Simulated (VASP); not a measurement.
# Ge (Fd-3m) in VASP: a series of runs

The runs below take Ge through single point, relaxation of cell and atoms, with LDA.

All numbers are computed with VASP 6.6.1; they aren't measurements. Logs are shortened: lines on timing, memory, paths and dates and some standing lists are left out, and cuts for length are marked.

## (1) The cell of the first run

The structure is cubic, space group Fd-3m (No. 227). The conventional cell has a = 5.622 Å, b = 5.622 Å, c = 5.622 Å, α = 90.00°, β = 90.00°, γ = 90.00°. Within 3.2 Å of Ge (site symmetry -43m) lie 4 Ge at 2.43 Å.

## (2) Single point, LDA

The input, INCAR:

```
SYSTEM = Ge
ALGO     = Normal         ! electronic algorithm
EDIFF    = 1E-6           ! SCF threshold, eV
ENCUT    = 500            ! plane-wave cutoff, eV
GGA_COMPAT= .FALSE.      
ISIF     = 2              ! what is computed and relaxed
ISMEAR   = -1             ! smearing method
LASPH    = .TRUE.         ! aspherical terms in the spheres
LCHARG   = .FALSE.        ! write CHGCAR
LREAL    = .FALSE.        ! projectors in reciprocal space
LWAVE    = .FALSE.        ! write WAVECAR
NBANDS   = 21             ! bands
NELM     = 120            ! most SCF steps
PREC     = Accurate       ! precision mode
SIGMA    = 0.05           ! smearing width, eV
```

The input, KPOINTS:

```
k-points
0
G
  10 10 10
  0 0 0
```

The input, POSCAR:

```
Ge
1.0
    0.0000000000      2.8108616229      2.8108616229
    2.8108616229      0.0000000000      2.8108616229
    2.8108616229      2.8108616229      0.0000000000
Ge
2
Direct
    0.5000000000      0.5000000000      0.5000000000
    0.7500000000      0.7500000000      0.7500000000
```

Potentials or basis: VASP PAW LDA potentials, release 64 (Ge_d).

Command:

```sh
$ cat potpaw_LDA.64/Ge_d/POTCAR > POTCAR
$ mpirun -np 1 vasp_std > vasp.out
```

OUTCAR:

```text
SYSTEM = Ge
   EDIFF = 1E-6
   ENCUT = 500
   ISIF = 2
   ISMEAR = -1
   LASPH = .TRUE.
   LREAL = .FALSE.
   NELM = 120
   PREC = Accurate

 ion  position               nearest neighbor table
   1  0.500  0.500  0.500-   2 2.43   2 2.43   2 2.43   2 2.43
   2  0.750  0.750  0.750-   1 2.43   1 2.43   1 2.43   1 2.43

  LATTYP: Found a face centered cubic cell.
 ALAT       =     5.6217232458

  Lattice vectors:

 A1 = (   0.0000000000,   2.8108616229,   2.8108616229)
 A2 = (   2.8108616229,   0.0000000000,   2.8108616229)
 A3 = (   2.8108616229,   2.8108616229,   0.0000000000)

Analysis of symmetry for initial positions (statically):
=====================================================================
 Subroutine PRICEL returns:
 Original cell was already a primitive cell.

 Routine SETGRP: Setting up the symmetry group for a
 face centered cubic supercell.

 Subroutine GETGRP returns: Found 48 space group operations
 (whereof 24 operations were pure point group operations)
 out of a pool of 48 trial point group operations.

The static configuration has the point symmetry T_d .
 The point group associated with its full space group is O_h .

Analysis of symmetry for dynamics (positions and initial velocities):
=====================================================================
 Subroutine PRICEL returns:
 Original cell was already a primitive cell.

 Routine SETGRP: Setting up the symmetry group for a
 face centered cubic supercell.

 Subroutine GETGRP returns: Found 48 space group operations
 (whereof 24 operations were pure point group operations)
 out of a pool of 48 trial point group operations.

The dynamic configuration has the point symmetry T_d .
 The point group associated with its full space group is O_h .

 Subroutine INISYM returns: Found 48 space group operations
 (whereof 24 operations are pure point group operations),
 and found     1 'primitive' translations

----------------------------------------------------------------------------------------

                                     Primitive cell

  volume of cell :      44.4169

  direct lattice vectors                    reciprocal lattice vectors
     0.000000000  2.810861623  2.810861623    -0.177881400  0.177881400  0.177881400
     2.810861623  0.000000000  2.810861623     0.177881400 -0.177881400  0.177881400
     2.810861623  2.810861623  0.000000000     0.177881400  0.177881400 -0.177881400

  length of vectors
     3.975158629  3.975158629  3.975158629     0.308099622  0.308099622  0.308099622

  position of ions in fractional coordinates (direct lattice)
     0.500000000  0.500000000  0.500000000
     0.750000000  0.750000000  0.750000000
[... 77 lines left out ...]
   EDIFF  = 0.1E-05   stopping-criterion for ELM
   LREAL  =      F    real-space projection
   EDIFFG = 0.1E-04   stopping-criterion for IOM
   NSW    =      0    number of steps for IOM
   IBRION =     -1    ionic relax: 0-MD 1-quasi-New 2-CG
   NFREE  =      0    steps in history (QN), initial steepest desc. (CG)
   ISIF   =      2    stress and relaxation
   ISYM   =      2    0-nonsym 1-usesym 2-fastsym
   POTIM  = 0.5000    time-step for ionic-motion
   TEBEG  =    0.0;   TEEND  =   0.0 temperature during run
   PSTRESS=    0.0 pullay stress
   NELECT =      28.0000    total number of electrons
   NUPDOWN=      -1.0000    fix difference up-down
   EMIN   =  10.00;   EMAX   =-10.00  energy-range for DOS
   EFERMI =   0.00;   METHOD = LEGACY
   ISMEAR =    -1;   SIGMA  =   0.05  broadening in eV -4-tet -1-fermi 0-gaus
   EFERMI_NEDOS =   21; number of points for ismear=-14 and -15
   IALGO  =     38    algorithm
   IMIX   =      4    mixing-type and parameters
     AMIX     =   0.40;   BMIX     =  1.00
     AMIX_MAG =   1.60;   BMIX_MAG =  1.00
  volume/ion in A,a.u.               =      22.21       149.87
  Fermi-wavevector in a.u.,A,eV,Ry     =   1.403712  2.652631 26.809024  1.970408
  Thomas-Fermi vector in A             =   2.526347
   LORBIT       =      0    0 simple, 1 ext, 2 COOP (PROOUT), +10 PAW based schemes
   GGA     = CA    functional components
   LHFCALC =     F    Hartree Fock is set to
   AEXX    =    0.0000 exact exchange contribution
   IVDW    =     0    specifies the selected vdW correction
   LEPSILON=     F    determine dielectric tensor
   LRPA    =     F    only Hartree local field effects (RPA)
 non-spin polarized calculation
  energy-cutoff  :      500.00
  volume of cell :       44.42
 maximum number of plane-waves:      1158
 NGX is ok and might be reduce to    30

 number of electron      28.0000032 magnetization

 Free energy of the ion-electron system (eV)
  ---------------------------------------------------
  ext. energy  EPLUGINS =         0.00000000
  ---------------------------------------------------
  free energy    TOTEN  =       -10.38862335 eV

  energy without entropy =      -10.38802322  energy(sigma->0) =      -10.38832329

 E-fermi :   4.9414     XC(G=0): -10.3790

 val. band max:        4.9125275282   @ k =   0.0000   0.0000   0.0000
 cond. band min:       4.9445404779   @ k =   0.0000   0.0000   0.0000
 fundamental gap:      0.0320129498
 Fermi energy:         4.9414241669

 k-point     1 :       0.0000    0.0000    0.0000
  band No.  band energies     occupation
      1     -20.0556      2.00000
      2     -20.0556      2.00000
      3     -20.0556      2.00000
      4     -20.0173      2.00000
      5     -20.0173      2.00000
      6     -19.7961      2.00000
[... 565 lines left out ...]
     20      16.5412      0.00000
     21      16.8029      0.00000

 [... further k-points ...]

------------------------ aborting loop because EDIFF is reached ----------------------------------------

  FORCE on cell =-STRESS in cart. coord.  units (eV):
  Direction    XX          YY          ZZ          XY          YZ          ZX
  --------------------------------------------------------------------------------------
  -------------------------------------------------------------------------------------
  Total        0.0497103      0.0497103      0.0497103     -0.0000000      0.0000000     -0.0000000
  in kB        1.7931173      1.7931173      1.7931173     -0.0000000      0.0000000     -0.0000000
  external PRESSURE =       1.7931173 kB  Pullay stress =       0.0000000 kB

 VOLUME and BASIS-vectors are now :
 -----------------------------------------------------------------------------
  energy-cutoff  :      500.00
  volume of cell :       44.42
      direct lattice vectors                 reciprocal lattice vectors
     0.000000000  2.810861623  2.810861623    -0.177881400  0.177881400  0.177881400
     2.810861623  0.000000000  2.810861623     0.177881400 -0.177881400  0.177881400
     2.810861623  2.810861623  0.000000000     0.177881400  0.177881400 -0.177881400

 POSITION                                       TOTAL-FORCE (eV/Angst)
 -----------------------------------------------------------------------------------
      2.81086      2.81086      2.81086        -0.000000     -0.000000     -0.000000
      4.21629      4.21629      4.21629         0.000000      0.000000      0.000000
 -----------------------------------------------------------------------------------
    total drift:                                0.000000     -0.000000     -0.000000

  FREE ENERGIE OF THE ION-ELECTRON SYSTEM (eV)
  ---------------------------------------------------
  free  energy   TOTEN  =       -10.3886233508 eV

  energy  without entropy=      -10.3880232210  energy(sigma->0) =      -10.38832329
```

OSZICAR:

```text
N       E                     dE             d eps       ncg     rms          rms(c)
DAV:   1     0.186638729899E+03    0.18664E+03   -0.14582E+04  2229   0.354E+03
DAV:   2     0.160795314554E+02   -0.17056E+03   -0.16483E+03  1984   0.589E+02
DAV:   3    -0.972663692037E+01   -0.25806E+02   -0.25625E+02  2264   0.141E+02
DAV:   4    -0.105585777840E+02   -0.83194E+00   -0.83152E+00  2214   0.297E+01
DAV:   5    -0.105716851329E+02   -0.13107E-01   -0.13107E-01  2264   0.402E+00    0.337E+00
DAV:   6    -0.104492426518E+02    0.12244E+00   -0.37903E-02  2249   0.160E+00    0.193E+00
DAV:   7    -0.103878922609E+02    0.61350E-01   -0.76251E-02  2100   0.200E+00    0.141E-01
DAV:   8    -0.103885831862E+02   -0.69093E-03   -0.56140E-03  2234   0.803E-01    0.488E-02
DAV:   9    -0.103886270043E+02   -0.43818E-04   -0.83335E-05  2236   0.867E-02    0.132E-02
DAV:  10    -0.103886234003E+02    0.36040E-05   -0.82005E-06  2671   0.402E-02    0.431E-03
DAV:  11    -0.103886233508E+02    0.49548E-07   -0.84229E-07  1601   0.852E-03
   1 F= -.10388623E+02 E0= -.10388323E+02  d E =-.600130E-03
```

stdout:

```text
POSCAR found type information on POSCAR Ge
 POSCAR found :  1 types and       2 ions
 scaLAPACK will be used
 LDA part: xc-table for (Slater(with rela. corr.)+CA(PZ))
 , standard interpolation
 POSCAR, INCAR and KPOINTS ok, starting setup
 FFT: planning ... GRIDC
 FFT: planning ... GRID_SOFT
 FFT: planning ... GRID
 WAVECAR not read
 entering main loop
```

Wall time 25 s (1 thread of Intel Xeon (Emerald Rapids), shared host); peak memory 0.16 GiB.

Results:

```yaml
Free_energy: -10.3886 eV
Pressure: 0.2 GPa
Band_gap_on_the_k_mesh: 0.03 eV
```

Levels at points of the mesh, in eV from the valence-band top:
| k point | band 11 | band 12 | band 13 | band 14 | band 15 | band 16 | band 17 | band 18 |
| --- | --- | --- | --- | --- | --- | --- | --- | --- |
| (0.00, 0.00, 0.00) | -12.95 | 0.00 | 0.00 | 0.00 | 0.03 | 2.54 | 2.54 | 2.54 |
| (0.50, 0.00, 0.00) | -10.82 | -7.72 | -1.43 | -1.43 | 0.13 | 3.73 | 3.73 | 6.98 |
| (0.50, 0.50, 0.00) | -9.00 | -9.00 | -3.14 | -3.14 | 0.64 | 0.64 | 9.57 | 9.57 |

A k mesh can miss the band edges.

## (3) Relaxation of cell and atoms, LDA

This run uses another cell than the first one, of 22.63 Å³/atom.

The input, INCAR:

```
  ALGO = Normal
  EDIFF = 1E-7
  EDIFFG = -0.003
  ENCUT = 500
  GGA = CA
  GGA_COMPAT = False
  IBRION = 2
  ISIF = 3
  ISMEAR = -1
  LASPH = True
  LCHARG = False
  LREAL = False
  LWAVE = False
  NELM = 120
  NELMIN = 4
  NSW = 100
  PREC = Accurate
  SIGMA = 0.05
```

The input, KPOINTS:

```
k-points
0
Gamma
  10 10 10
```

The input, POSCAR:

```
Ge
1.0
    0.0000000000      2.8286750000      2.8286750000
    2.8286750000      0.0000000000      2.8286750000
    2.8286750000      2.8286750000      0.0000000000
Ge
2
Direct
    0.5000000000      0.5000000000      0.5000000000
    0.7500000000      0.7500000000      0.7500000000
```

Potentials or basis: VASP PAW LDA potentials, release 64 (Ge_d).

Command:

```sh
$ cat potpaw_LDA.64/Ge_d/POTCAR > POTCAR
$ mpirun -np 1 vasp_std > vasp.out
```

OUTCAR:

```text
EDIFF = 1E-7
   EDIFFG = -0.003
   ENCUT = 500
   GGA = CA
   IBRION = 2
   ISIF = 3
   ISMEAR = -1
   LASPH = True
   LREAL = False
   NELM = 120
   NELMIN = 4
   NSW = 100
   PREC = Accurate

 ion  position               nearest neighbor table
   1  0.500  0.500  0.500-   2 2.45   2 2.45   2 2.45   2 2.45
   2  0.750  0.750  0.750-   1 2.45   1 2.45   1 2.45   1 2.45

  LATTYP: Found a face centered cubic cell.
 ALAT       =     5.6573500000

  Lattice vectors:

 A1 = (   0.0000000000,   2.8286750000,   2.8286750000)
 A2 = (   2.8286750000,   0.0000000000,   2.8286750000)
 A3 = (   2.8286750000,   2.8286750000,   0.0000000000)

Analysis of symmetry for initial positions (statically):
=====================================================================
 Subroutine PRICEL returns:
 Original cell was already a primitive cell.

 Routine SETGRP: Setting up the symmetry group for a
 face centered cubic supercell.

 Subroutine GETGRP returns: Found 48 space group operations
 (whereof 24 operations were pure point group operations)
 out of a pool of 48 trial point group operations.

The static configuration has the point symmetry T_d .
 The point group associated with its full space group is O_h .

Analysis of symmetry for dynamics (positions and initial velocities):
=====================================================================
 Subroutine PRICEL returns:
 Original cell was already a primitive cell.

 Routine SETGRP: Setting up the symmetry group for a
 face centered cubic supercell.

 Subroutine GETGRP returns: Found 48 space group operations
 (whereof 24 operations were pure point group operations)
 out of a pool of 48 trial point group operations.

The dynamic configuration has the point symmetry T_d .
 The point group associated with its full space group is O_h .

[... 123 lines left out ...]
   GGA     = CA    functional components
   LHFCALC =     F    Hartree Fock is set to
   AEXX    =    0.0000 exact exchange contribution
   IVDW    =     0    specifies the selected vdW correction
   LEPSILON=     F    determine dielectric tensor
   LRPA    =     F    only Hartree local field effects (RPA)
 conjugate gradient relaxation of ions
 non-spin polarized calculation
  energy-cutoff  :      500.00
  volume of cell :       45.27
 maximum number of plane-waves:      1167
 NGX is ok and might be reduce to    30

--------------------------------------- Ionic step        1  -------------------------------------------

 number of electron      28.0000022 magnetization

 Free energy of the ion-electron system (eV)
  ---------------------------------------------------
  ext. energy  EPLUGINS =         0.00000000
  ---------------------------------------------------
  free energy    TOTEN  =       -10.38599751 eV

  energy without entropy =      -10.38527270  energy(sigma->0) =      -10.38563511

------------------------ aborting loop because EDIFF is reached ----------------------------------------

  FORCE on cell =-STRESS in cart. coord.  units (eV):
  Direction    XX          YY          ZZ          XY          YZ          ZX
  --------------------------------------------------------------------------------------
  -------------------------------------------------------------------------------------
  Total       -0.3512717     -0.3512717     -0.3512717      0.0000000      0.0000000      0.0000000
  in kB      -12.4329612    -12.4329612    -12.4329612      0.0000000      0.0000000      0.0000000
  external PRESSURE =     -12.4329612 kB  Pullay stress =       0.0000000 kB
[... 167 lines left out ...]
--------------------------------------- Ionic step        6  -------------------------------------------

 number of electron      28.0000032 magnetization

 Free energy of the ion-electron system (eV)
  ---------------------------------------------------
  ext. energy  EPLUGINS =         0.00000000
  ---------------------------------------------------
  free energy    TOTEN  =       -10.38910336 eV

  energy without entropy =      -10.38849208  energy(sigma->0) =      -10.38879772

 E-fermi :   4.9240     XC(G=0): -10.3724

 val. band max:        4.9176751767   @ k =   0.0000   0.0000   0.0000
 cond. band min:       5.0193026797   @ k =   0.5000   0.0000   0.0000
 fundamental gap:      0.1016275030
 Fermi energy:         4.9239818384

 k-point     1 :       0.0000    0.0000    0.0000
  band No.  band energies     occupation
      1     -20.0669      2.00000
      2     -20.0669      2.00000
      3     -20.0669      2.00000
      4     -20.0288      2.00000
      5     -20.0288      2.00000
      6     -19.8083      2.00000
[... 481 lines left out ...]
      5     -19.9418      2.00000
      6     -19.9167      2.00000
[... 10 lines left out ...]
     17      11.6018      0.00000
     18      12.1642      0.00000

 [... further k-points ...]

------------------------ aborting loop because EDIFF is reached ----------------------------------------

  FORCE on cell =-STRESS in cart. coord.  units (eV):
  Direction    XX          YY          ZZ          XY          YZ          ZX
  --------------------------------------------------------------------------------------
  -------------------------------------------------------------------------------------
  Total       -0.0001191     -0.0001191     -0.0001191      0.0000000      0.0000000      0.0000000
  in kB       -0.0042908     -0.0042908     -0.0042908      0.0000000      0.0000000      0.0000000
  external PRESSURE =      -0.0042908 kB  Pullay stress =       0.0000000 kB
[... 17 lines left out ...]
  FREE ENERGIE OF THE ION-ELECTRON SYSTEM (eV)
  ---------------------------------------------------
  free  energy   TOTEN  =       -10.3891033586 eV

  energy  without entropy=      -10.3884920837  energy(sigma->0) =      -10.38879772

 reached required accuracy - stopping structural energy minimisation
```

Run time: 3.1 min. Hardware: 1 thread of Intel Xeon 8481C, shared host; peak memory 0.16 GiB.

Results:

* Free energy: -10.3891 eV
* Relaxed volume: 22.24 Å³/atom
* Relaxed cell: a = 3.977 Å, b = 3.977 Å, c = 3.977 Å, α = 60.00°, β = 60.00°, γ = 60.00°
* Space group after relaxing (to 0.1 Å): Fd-3m (No. 227)
* Energy gained by relaxing: 1.6 meV/atom
* Ionic steps: 6
* Pressure after relaxing: 0.0 GPa
* Band gap on the k mesh: 0.02 eV

Step by step:
| step | energy change (eV) | largest force (eV/Å) | pressure (GPa) | volume (Å³) |
| --- | --- | --- | --- | --- |
| 1 | 0.0000 | 0.0000 | -1.24 | 45.27 |
| 2 | -0.0025 | 0.0000 | 0.58 | 44.13 |
| 3 | -0.0031 | 0.0000 | 0.03 | 44.47 |
| 4 | -0.0031 | 0.0000 | -0.07 | 44.49 |
| 5 | -0.0031 | 0.0000 | -0.05 | 44.49 |
| 6 | -0.0031 | 0.0000 | 0.00 | 44.48 |

Final structure:
```yaml
crystal:
  lattice:
    - [0.00000, 2.81218, 2.81218]
    - [2.81218, 0.00000, 2.81218]
    - [2.81218, 2.81218, 0.00000]
  atoms:
    - { symbol: Ge, position: [0.50000, 0.50000, 0.50000] }
    - { symbol: Ge, position: [0.75000, 0.75000, 0.75000] }
```

Caveat: the smearing spreads over this small gap.

## (4) Single point, LDA

The input, INCAR:

```
  PREC = Accurate
  ENCUT = 500
  EDIFF = 1E-6
  ISMEAR = -1
  SIGMA = 0.05
  LREAL = False
  LASPH = True
  NELM = 120
  ALGO = Normal
  ISIF = 2
  LWAVE = False
  LCHARG = False
  GGA = CA
  NBANDS = 21
  GGA_COMPAT = False
```

The input, KPOINTS:

```
Automatic mesh
0
Gamma
  10 10 10
```

The input, POSCAR:

```
Ge
1.0
    0.0000000000      2.8108616229      2.8108616229
    2.8108616229      0.0000000000      2.8108616229
    2.8108616229      2.8108616229      0.0000000000
Ge
2
Direct
    0.5000000000      0.5000000000      0.5000000000
    0.7500000000      0.7500000000      0.7500000000
```

Command:

```sh
$ cat potpaw_LDA.64/Ge_d/POTCAR > POTCAR
$ mpirun -np 1 vasp_std > vasp.out
```

It took 41 s on 1 thread of AMD EPYC (Zen 3), shared host; peak memory 0.13 GiB.

Results (log left out):

```yaml
Free_energy: -10.3886 eV
Pressure: 0.2 GPa
Band_gap_on_the_k_mesh: 0.03 eV
```

Levels at points of the mesh, in eV from the valence-band top:
| k point | band 10 | band 11 | band 12 | band 13 | band 14 | band 15 | band 16 | band 17 | band 18 | band 19 |
| --- | --- | --- | --- | --- | --- | --- | --- | --- | --- | --- |
| (0.00, 0.00, 0.00) | -24.69 | -12.95 | 0.00 | 0.00 | 0.00 | 0.03 | 2.54 | 2.54 | 2.54 | 6.26 |
| (0.50, 0.00, 0.00) | -24.67 | -10.82 | -7.72 | -1.43 | -1.43 | 0.13 | 3.73 | 3.73 | 6.98 | 10.52 |
| (0.50, 0.50, 0.00) | -24.65 | -9.00 | -9.00 | -3.14 | -3.14 | 0.64 | 0.64 | 9.57 | 9.57 | 11.63 |

The gap in the log of VASP goes by the Fermi energy; the results here count the filled bands.